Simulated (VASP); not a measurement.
SiNi:

```
CELL_PARAMETERS angstrom
5.17310 0.00000 0.00000
0.00000 3.33810 0.00000
0.00000 0.00000 5.60490
ATOMIC_POSITIONS crystal
Ni 0.99221 0.75000 0.81248
Ni 0.50779 0.25000 0.31248
Ni 0.49221 0.75000 0.68752
Ni 0.00779 0.25000 0.18752
Si 0.67872 0.25000 0.91750
Si 0.82128 0.75000 0.41750
Si 0.17872 0.25000 0.58250
Si 0.32128 0.75000 0.08250
```

Base run:

* Program: VASP 6.6.1
* Functional: PBEsol
* Potentials or basis: VASP PAW PBE potentials, release 64 (Ni, Si)
* Cutoff: 520 eV
* k mesh: 5 × 7 × 4
* Occupations: fermi-dirac, width 0.05 eV
* Spin: collinear spin, ferromagnetic start
* Starting moments: [0.75, 0.75, 0.75, 0.75, 0.0, 0.0, 0.0, 0.0] μB
* Fixed moment: 3 μB

Its results: pressure -0.3 GPa; site moments Ni +0.50; Si +0.11 μB; largest force 0.244 eV/Å.

Question: The run is repeated on the same cell with these changes: fixed moment from 3 μB to 2 μB; moments at the start from [0.75, 0.75, 0.75, 0.75, 0.0, 0.0, 0.0,  to [0.5, 0.5, 0.5, 0.5, 0.0, 0.0, 0.0, 0.0]. What comes out?

Answer: Pressure -2.2 GPa; site moments Ni +0.35; Si +0.07 μB; largest force 0.166 eV/Å.

Caveats: the PAW data sets were made with another functional, which shifts forces and pressure a little; the total moment is fixed, so each spin has its own Fermi level and the state may be an excited one.

Run times: of two timed runs behind this (PBEsol single point; inputs of 8 atoms), the shorter needed 6.9 min of wall time and the longer 9.4 min, on one MPI rank of virtual AMD Turin. Launch command: `mpirun -np 1 vasp_std > vasp.out`. The hosts were shared with other jobs, which can slow a run.
